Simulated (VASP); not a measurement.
**B9H2N9: relaxation of the atoms with LDA**

Slab: B9H2N9, a slab with vacuum.

```xyz
20
Lattice="7.5300 0.0000 0.0000 -3.7650 6.5212 0.0000 0.0000 0.0000 12.0000" Properties=species:S:1:pos:R:3 pbc="T T T"
B     0.0000    0.0000    1.0000
B    -1.2550    2.1737    1.0000
B    -2.5100    4.3474    1.0000
B     2.5100    0.0000    1.0000
B     1.2550    2.1737    1.0000
B     0.0000    4.3474    1.0000
B     5.0200    0.0000    1.0000
B     3.7650    2.1737    1.0000
B     2.5100    4.3474    1.0000
N     1.2550    0.7246    1.0000
N     0.0000    2.8983    1.0000
N    -1.2550    5.0720    1.0000
N     3.7650    0.7246    1.0000
N     2.5100    2.8983    1.0000
N     1.2550    5.0720    1.0000
N     6.2750    0.7246    1.0000
N     5.0200    2.8983    1.0000
N     3.7650    5.0720    1.0000
H     2.4776    2.8592    2.4600
H     2.4128    2.0819    2.4600
```

| Quantity | Value |
| --- | --- |
| Program | VASP 6.6.1 |
| Task | relaxation of the atoms |
| Functional | LDA |
| Potentials or basis | VASP PAW LDA potentials, release 64 (B, N, H) |
| Cutoff | 520 eV |
| k mesh | 2 × 2 × 1 |
| Occupations | gaussian, width 0.02 eV |
| Spin | no spin polarisation |
| Dipole correction | no |
| Further INCAR settings | LREAL = Auto; ALGO = Normal; EDIFF = 1e-06; IBRION = 2; EDIFFG = -0.03; NSW = 80 |

```
Energy gained by relaxing    : 155.1 meV/atom
Ionic steps                  : 64
Largest force after relaxing : 0.028 eV/Å
Band gap on the k mesh       : 4.53 eV, direct
```

Forces on the atoms (eV/Å):
```
B   -0.002 -0.009  0.004
B    0.001 -0.001  0.008
B   -0.012 -0.007  0.004
B    0.003  0.002  0.009
B   -0.019 -0.002  0.000
B    0.010 -0.008  0.000
B   -0.004 -0.011  0.008
B    0.014  0.001 -0.007
B   -0.004  0.024 -0.005
N   -0.013  0.016 -0.008
N    0.012  0.008 -0.005
N    0.001 -0.015  0.016
N    0.014  0.010 -0.004
N    0.010  0.023  0.004
N    0.001  0.003 -0.013
N    0.000 -0.018  0.013
N   -0.005  0.009 -0.011
N   -0.005  0.005 -0.008
H    0.000 -0.018 -0.021
H   -0.001 -0.011  0.017
```

The path:
| step | energy change (eV) | largest force (eV/Å) | pressure (GPa) |
| --- | --- | --- | --- |
| 1 | 0.0000 | 6.3489 | -0.51 |
| 3 | -1.6414 | 4.9239 | -1.13 |
| 5 | -2.2856 | 1.5794 | -1.67 |
| 7 | -2.4900 | 1.1510 | -1.81 |
| 9 | -2.5949 | 0.8020 | -1.87 |
| 11 | -2.6869 | 0.7670 | -1.86 |
| 13 | -2.7843 | 1.1151 | -1.83 |
| 15 | -2.8658 | 0.6330 | -1.83 |
| 17 | -2.9143 | 0.7859 | -1.82 |
| 19 | -2.9453 | 0.5022 | -1.79 |
| 21 | -3.0004 | 0.6521 | -1.71 |
| 23 | -3.0467 | 0.4650 | -1.68 |
| 25 | -3.0667 | 0.3687 | -1.67 |
| 27 | -3.0761 | 0.2063 | -1.67 |
| 29 | -3.0812 | 0.1571 | -1.67 |
| 31 | -3.0837 | 0.1060 | -1.67 |
| 33 | -3.0848 | 0.0833 | -1.67 |
| 35 | -3.0857 | 0.1035 | -1.67 |
| 37 | -3.0869 | 0.0870 | -1.67 |
| 39 | -3.0872 | 0.1391 | -1.67 |
| 41 | -3.0890 | 0.1309 | -1.68 |
| 43 | -3.0895 | 0.2121 | -1.68 |
| 45 | -3.0917 | 0.1658 | -1.68 |
| 47 | -3.0938 | 0.2901 | -1.69 |
| 49 | -3.0962 | 0.1047 | -1.69 |
| 51 | -3.0977 | 0.0548 | -1.69 |
| 53 | -3.0982 | 0.0430 | -1.69 |
| 55 | -3.0987 | 0.0396 | -1.69 |
| 57 | -3.0991 | 0.0639 | -1.69 |
| 59 | -3.0998 | 0.0933 | -1.69 |
| 61 | -3.1005 | 0.0805 | -1.69 |
| 63 | -3.1011 | 0.0785 | -1.69 |
| 64 | -3.1013 | 0.0277 | -1.69 |

Final structure:
```yaml
crystal:
  lattice:
    - [7.53000, 0.00000, 0.00000]
    - [-3.76500, 6.52117, 0.00000]
    - [0.00000, 0.00000, 12.00000]
  atoms:
    - { symbol: B, position: [0.00334, 0.00579, 0.07237] }
    - { symbol: B, position: [0.00334, 0.33913, 0.07244] }
    - { symbol: B, position: [0.00339, 0.67243, 0.07241] }
    - { symbol: B, position: [0.33668, 0.00578, 0.07247] }
    - { symbol: B, position: [0.33665, 0.33901, 0.07219] }
    - { symbol: B, position: [0.33667, 0.67246, 0.07245] }
    - { symbol: B, position: [0.67006, 0.00582, 0.07241] }
    - { symbol: B, position: [0.66991, 0.33901, 0.07226] }
    - { symbol: B, position: [0.66997, 0.67232, 0.07203] }
    - { symbol: N, position: [0.22557, 0.11683, 0.07251] }
    - { symbol: N, position: [0.22555, 0.45018, 0.07249] }
    - { symbol: N, position: [0.22559, 0.78359, 0.07229] }
    - { symbol: N, position: [0.55884, 0.11685, 0.07253] }
    - { symbol: N, position: [0.55883, 0.45014, 0.07150] }
    - { symbol: N, position: [0.55893, 0.78353, 0.07252] }
    - { symbol: N, position: [0.89228, 0.11695, 0.07214] }
    - { symbol: N, position: [0.89217, 0.45017, 0.07260] }
    - { symbol: N, position: [0.89222, 0.78350, 0.07241] }
    - { symbol: H, position: [0.51560, 0.38113, 0.29157] }
    - { symbol: H, position: [0.45270, 0.27308, 0.31641] }
```

Levels at points of the mesh, in eV from the valence-band top:
```tsv
k point	band 35	band 36	band 37	band 38	band 39	band 40
(0.00, 0.00, 0.00)	-1.37	-0.01	0.00	4.53	4.53	4.91
(0.50, 0.00, 0.00)	-1.09	-1.08	-0.92	4.62	5.30	5.31
(0.00, 0.50, 0.00)	-1.09	-1.08	-0.92	4.63	5.26	5.30
(0.50, 0.50, 0.00)	-1.09	-1.08	-0.92	4.62	5.30	5.32
```

Run time: 51 min on 1 thread of Intel(R) Xeon(R) Platinum 8559C (Emerald Rapids) (shared host), peak memory 0.51 GiB.

Caveat: the k points lie up to 0.48 Å⁻¹ apart.
